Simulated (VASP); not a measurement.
# In3Se (P1) in VASP: further runs

In3Se is run at these levels: PBEsol; tasks: single point.

Everything below comes from runs of VASP 6.6.1. Logs are shortened: lines on timing, memory, paths and dates and some standing lists are left out, and cuts for length are marked.

## Step 1: The cell of the first run

The typed cell holds 4 atoms: a = 4.925 Å, b = 4.792 Å, c = 4.624 Å, α = 90.29°, β = 87.60°, γ = 88.30°.

## Step 2: Single point, PBEsol

INCAR reads:

```
  PREC = Accurate
  ENCUT = 520
  EDIFF = 1E-6
  ISMEAR = -1
  SIGMA = 0.1
  LREAL = False
  LASPH = True
  NELM = 60
  ALGO = Normal
  ISIF = 2
  LWAVE = False
  LCHARG = False
  GGA = PS
  NBANDS = 30
```

KPOINTS reads:

```
Automatic mesh
0
Gamma
  3 4 4
```

POSCAR reads:

```
In3Se
1.0
    4.9234168461      0.0723589981      0.0998330548
    0.0723589981      4.7910382155     -0.0125589983
    0.0998330548     -0.0125589983      4.6229493011
In Se
3 1
Direct
    0.9811400000      0.4766200000      0.4776500000
    0.4907600000      0.0066200000      0.5331100000
    0.4889200000      0.5261900000      0.9926200000
    0.0081200000      0.0073100000      0.9822400000
```

Potentials or basis: VASP PAW PBE potentials, release 64 (In_d, Se).

Started as:

```bash
> cat potpaw_PBE.64/In_d/POTCAR potpaw_PBE.64/Se/POTCAR > POTCAR
> mpirun -np 1 vasp_std > vasp.out
```

OUTCAR:

```text
PREC = Accurate
   ENCUT = 520
   EDIFF = 1E-6
   ISMEAR = -1
   LREAL = False
   LASPH = True
   NELM = 60
   ISIF = 2
   GGA = PS

 ion  position               nearest neighbor table
   1  0.981  0.477  0.478-   4 3.20   4 3.25   3 3.30   3 3.33   2 3.34   2 3.35   3 3.37   2 3.45
                             3 3.54   2 3.64
   2  0.491  0.007  0.533-   4 3.09   3 3.14   3 3.26   1 3.34   1 3.35   4 3.35   3 3.39   1 3.45
                             3 3.54   1 3.64
   3  0.489  0.526  0.993-   2 3.14   4 3.26   2 3.26   1 3.30   1 3.33   1 3.37   2 3.39   2 3.54
                             1 3.54
   4  0.008  0.007  0.982-   2 3.09   1 3.20   1 3.25   3 3.26   2 3.35

  LATTYP: Found a triclinic cell.
 ALAT       =     6.6130743407
 B/A-ratio  =     0.6992276126
 C/A-ratio  =     0.7245648264
 COS(alpha) =     0.0050100899
 COS(beta)  =     0.0256469649
 COS(gamma) =     0.6680909001

  Lattice vectors:

 A1 = (   4.8235837913,   0.0849179964,  -4.5231162463)
 A2 = (  -0.0998330548,   0.0125589983,  -4.6229493011)
 A3 = (   0.0723589981,   4.7910382155,  -0.0125589983)

Analysis of symmetry for initial positions (statically):
=====================================================================
 Subroutine PRICEL returns:
 Original cell was already a primitive cell.

 Routine SETGRP: Setting up the symmetry group for a
 triclinic supercell.

 Subroutine GETGRP returns: Found  1 space group operations
 (whereof  1 operations were pure point group operations)
 out of a pool of  2 trial point group operations.

The static configuration has the point symmetry C_1 .

Analysis of symmetry for dynamics (positions and initial velocities):
=====================================================================
 Subroutine PRICEL returns:
 Original cell was already a primitive cell.

 Routine SETGRP: Setting up the symmetry group for a
 triclinic supercell.

 Subroutine GETGRP returns: Found  1 space group operations
 (whereof  1 operations were pure point group operations)
 out of a pool of  2 trial point group operations.

The dynamic configuration has the point symmetry C_1 .

 Subroutine INISYM returns: Found  1 space group operations
 (whereof  1 operations are pure point group operations),
 and found     1 'primitive' translations

----------------------------------------------------------------------------------------

                                     Primitive cell

  volume of cell :     108.9745

  direct lattice vectors                    reciprocal lattice vectors
     4.923416846  0.072358998  0.099833055     0.203245428 -0.003081141 -0.004397476
     0.072358998  4.791038216 -0.012558998    -0.003081141  0.208771223  0.000633699
     0.099833055 -0.012558998  4.622949301    -0.004397476  0.000633699  0.216408813

  length of vectors
     4.924960498  4.791601062  4.624044183     0.203316342  0.208794920  0.216454415

  position of ions in fractional coordinates (direct lattice)
     0.981140000  0.476620000  0.477650000
     0.490760000  0.006620000  0.533110000
     0.488920000  0.526190000  0.992620000
     0.008120000  0.007310000  0.982240000

  ion indices of the primitive-cell ions
   primitive index   ion index
                 1           1
                 2           2
                 3           3
                 4           4

----------------------------------------------------------------------------------------

 KPOINTS: Automatic mesh

Automatic generation of k-mesh.
 Grid dimensions read from file:
 generate k-points for:    3    4    4

 Generating k-lattice:

  Cartesian coordinates                     Fractional coordinates (reciprocal lattice)
     0.067748476 -0.001027047 -0.001465825     0.333333333  0.000000000  0.000000000
    -0.000770285  0.052192806  0.000158425     0.000000000  0.250000000  0.000000000
    -0.001099369  0.000158425  0.054102203     0.000000000  0.000000000  0.250000000

  Length of vectors
     0.067772114  0.052198730  0.054113604

  Shift w.r.t. Gamma in fractional coordinates (k-lattice)
     0.000000000  0.000000000  0.000000000

 Subroutine IBZKPT returns following result:
 ===========================================

 Found     26 irreducible k-points:

 Following reciprocal coordinates:
            Coordinates               Weight
  0.000000  0.000000  0.000000      1.000000
  0.333333  0.000000  0.000000      2.000000
  0.000000  0.250000 -0.000000      2.000000
  0.333333  0.250000  0.000000      2.000000
 -0.333333  0.250000  0.000000      2.000000
  0.000000  0.500000 -0.000000      1.000000
[... 16 lines left out ...]
  0.333333  0.250000  0.500000      2.000000
 -0.333333  0.250000  0.500000      2.000000
 [... further k-points ...]
   k-points           NKPTS =     26   k-points in BZ     NKDIM =     26   number of bands    NBANDS=     30
   number of dos      NEDOS =    301   number of ions     NIONS =      4
   total plane-waves  NPLWV =  51840
   dimension x,y,z NGX =    40 NGY =   36 NGZ =   36
   dimension x,y,z NGXF=    80 NGYF=   72 NGZF=   72
   ions per type =               3   1
   NGX,Y,Z   is equivalent  to a cutoff of  13.50, 12.49, 12.94 a.u.
   NGXF,Y,Z  is equivalent  to a cutoff of  27.00, 24.98, 25.89 a.u.
 SYSTEM =  unknown system
   PREC   = accura    normal or accurate (medium, high low for compatibility)
   ISTART =      0    job   : 0-new  1-cont  2-samecut
   ICHARG =      2    charge: 1-file 2-atom 10-const
   ISPIN  =      1    spin polarized calculation?
   LNONCOLLINEAR =      F non collinear calculations
   LSORBIT =      F    spin-orbit coupling
   LASPH  =      T    aspherical Exc in radial PAW
   ENCUT  =  520.0 eV  38.22 Ry    6.18 a.u.   9.16  8.91  8.60*2*pi/ulx,y,z
   NELM   =     60;   NELMIN=  2; NELMDL= -5     # of ELM steps
   EDIFF  = 0.1E-05   stopping-criterion for ELM
   LREAL  =      F    real-space projection
   EDIFFG = 0.1E-04   stopping-criterion for IOM
   NSW    =      0    number of steps for IOM
   IBRION =     -1    ionic relax: 0-MD 1-quasi-New 2-CG
   NFREE  =      0    steps in history (QN), initial steepest desc. (CG)
   ISIF   =      2    stress and relaxation
   ISYM   =      2    0-nonsym 1-usesym 2-fastsym
   POTIM  = 0.5000    time-step for ionic-motion
   TEBEG  =    0.0;   TEEND  =   0.0 temperature during run
   PSTRESS=    0.0 pullay stress
   NELECT =      45.0000    total number of electrons
   NUPDOWN=      -1.0000    fix difference up-down
   EMIN   =  10.00;   EMAX   =-10.00  energy-range for DOS
   EFERMI =   0.00;   METHOD = LEGACY
   ISMEAR =    -1;   SIGMA  =   0.10  broadening in eV -4-tet -1-fermi 0-gaus
   EFERMI_NEDOS =   21; number of points for ismear=-14 and -15
   IALGO  =     38    algorithm
   IMIX   =      4    mixing-type and parameters
     AMIX     =   0.40;   BMIX     =  1.00
     AMIX_MAG =   1.60;   BMIX_MAG =  1.00
  volume/ion in A,a.u.               =      27.24       183.85
  Fermi-wavevector in a.u.,A,eV,Ry     =   1.219095  2.303755 20.220862  1.486191
  Thomas-Fermi vector in A             =   2.354358
   LORBIT       =      0    0 simple, 1 ext, 2 COOP (PROOUT), +10 PAW based schemes
   GGA     = PS    functional components
   LHFCALC =     F    Hartree Fock is set to
   AEXX    =    0.0000 exact exchange contribution
   IVDW    =     0    specifies the selected vdW correction
   LEPSILON=     F    determine dielectric tensor
   LRPA    =     F    only Hartree local field effects (RPA)
 non-spin polarized calculation
  energy-cutoff  :      520.00
  volume of cell :      108.97
 maximum number of plane-waves:      2949
 NGX is ok and might be reduce to    40
   NGX = 19   NGY = 17   NGZ = 17

 number of electron      45.0000009 magnetization

 Free energy of the ion-electron system (eV)
  ---------------------------------------------------
  ext. energy  EPLUGINS =         0.00000000
  ---------------------------------------------------
  free energy    TOTEN  =       -13.13038893 eV

  energy without entropy =      -13.09102100  energy(sigma->0) =      -13.11070496

 E-fermi :   6.0235     XC(G=0):  -9.9670

 val. band max:        5.8252802706   @ k =   0.0000  -0.0000   0.5000
 cond. band min:       6.0413697195   @ k =   0.3333   0.0000   0.0000
 fundamental gap:      0.2160894489
 Fermi energy:         6.0234794915

 k-point     1 :       0.0000    0.0000    0.0000
  band No.  band energies     occupation
      1      -8.7988      2.00000
      2      -8.7589      2.00000
      3      -8.7360      2.00000
      4      -8.7015      2.00000
      5      -8.6649      2.00000
      6      -8.5682      2.00000
[... 22 lines left out ...]
     29      11.2382      0.00000
     30      12.2641      0.00000

 k-point     2 :       0.3333    0.0000    0.0000
  band No.  band energies     occupation
      1      -8.7929      2.00000
      2      -8.6980      2.00000
      3      -8.6579      2.00000
      4      -8.6423      2.00000
      5      -8.6343      2.00000
      6      -8.5164      2.00000
[... 22 lines left out ...]
     29      11.7340      0.00000
     30      12.5715      0.00000

 k-point     3 :       0.0000    0.2500   -0.0000
  band No.  band energies     occupation
      1      -8.7480      2.00000
      2      -8.7325      2.00000
      3      -8.6970      2.00000
      4      -8.6554      2.00000
      5      -8.6389      2.00000
      6      -8.5539      2.00000
[... 22 lines left out ...]
     29      12.1392      0.00000
     30      12.5377      0.00000

 k-point     4 :       0.3333    0.2500    0.0000
  band No.  band energies     occupation
      1      -8.7392      2.00000
      2      -8.6707      2.00000
      3      -8.6476      2.00000
      4      -8.6263      2.00000
      5      -8.6128      2.00000
      6      -8.5506      2.00000
[... 616 lines left out ...]
     29       9.9815      0.00000
     30      12.4101      0.00000

 k-point    23 :       0.3333    0.2500    0.5000
  band No.  band energies     occupation
      1      -8.7013      2.00000
      2      -8.6803      2.00000
      3      -8.6608      2.00000
      4      -8.6376      2.00000
      5      -8.5942      2.00000
      6      -8.5834      2.00000
[... 22 lines left out ...]
     29      12.3197      0.00000
     30      12.7597      0.00000

 k-point    24 :      -0.3333    0.2500    0.5000
  band No.  band energies     occupation
      1      -8.6877      2.00000
      2      -8.6812      2.00000
      3      -8.6604      2.00000
      4      -8.6394      2.00000
      5      -8.5915      2.00000
      6      -8.5657      2.00000
[... 22 lines left out ...]
     29      12.0609      0.00000
     30      12.4653      0.00000

 [... further k-points ...]

------------------------ aborting loop because EDIFF is reached ----------------------------------------

  FORCE on cell =-STRESS in cart. coord.  units (eV):
  Direction    XX          YY          ZZ          XY          YZ          ZX
  --------------------------------------------------------------------------------------
  -------------------------------------------------------------------------------------
  Total       -1.5099557     -1.0325842     -1.2013435     -0.0792648     -0.1300451     -0.2321225
  in kB      -22.1998424    -15.1813772    -17.6625295     -1.1653754     -1.9119645     -3.4127377
  external PRESSURE =     -18.3479164 kB  Pullay stress =       0.0000000 kB

 VOLUME and BASIS-vectors are now :
 -----------------------------------------------------------------------------
  energy-cutoff  :      520.00
  volume of cell :      108.97
      direct lattice vectors                 reciprocal lattice vectors
     4.923416846  0.072358998  0.099833055     0.203245428 -0.003081141 -0.004397476
     0.072358998  4.791038216 -0.012558998    -0.003081141  0.208771223  0.000633699
     0.099833055 -0.012558998  4.622949301    -0.004397476  0.000633699  0.216408813

 POSITION                                       TOTAL-FORCE (eV/Angst)
 -----------------------------------------------------------------------------------
      4.91273      2.34850      2.30012         0.071538      0.032804     -0.028643
      2.46992      0.06053      2.51345        -0.002986      0.023910     -0.212471
      2.54433      2.54391      4.63103        -0.039269     -0.047697      0.250096
      0.13857      0.02327      4.54156        -0.029283     -0.009017     -0.008983
 -----------------------------------------------------------------------------------
    total drift:                               -0.000336     -0.000080      0.000707

  FREE ENERGIE OF THE ION-ELECTRON SYSTEM (eV)
  ---------------------------------------------------
  free  energy   TOTEN  =       -13.1303889265 eV

  energy  without entropy=      -13.0910209988  energy(sigma->0) =      -13.11070496
```

It took 33 s on 1 thread of Intel Xeon 6975P-C (Granite Rapids), shared host; peak memory 0.25 GiB.

What came out:

- Free energy: -13.1304 eV
- Pressure: -1.8 GPa
- Largest force: 0.258 eV/Å

Forces on the atoms (eV/Å):
```
In   0.072  0.033 -0.029
In  -0.003  0.024 -0.212
In  -0.039 -0.048  0.250
Se  -0.029 -0.009 -0.009
```

Stress tensor (GPa, compression positive):
```
-2.22 -0.12 -0.34
-0.12 -1.52 -0.19
-0.34 -0.19 -1.77
```

Levels at points of the mesh, in eV from the Fermi level:
```
           k point  band 18  band 19  band 20  band 21  band 22  band 23  band 24  band 25  band 26  band 27
(0.00, 0.00, 0.00)    -3.73    -3.44    -3.24    -2.37    -1.91     0.78     1.07     1.45     3.87     4.19
(0.00, 0.50, 0.00)    -5.09    -2.82    -2.35    -1.86    -0.96    -0.34     0.17     1.21     3.46     3.78
(0.00, 0.00, 0.50)    -5.15    -2.79    -2.49    -1.78    -1.20    -0.20     0.02     1.10     3.20     3.65
(0.00, 0.50, 0.50)    -5.96    -5.55    -2.26    -1.37    -1.02    -0.74     0.84     1.43     1.61     2.02
```

Caveat: the k points lie up to 0.43 Å⁻¹ apart; the PAW data sets were made with another functional, which shifts forces and pressure a little; spin-orbit coupling is left out, which moves the levels of the heavy elements.

(Continued in part 2 of 2.)
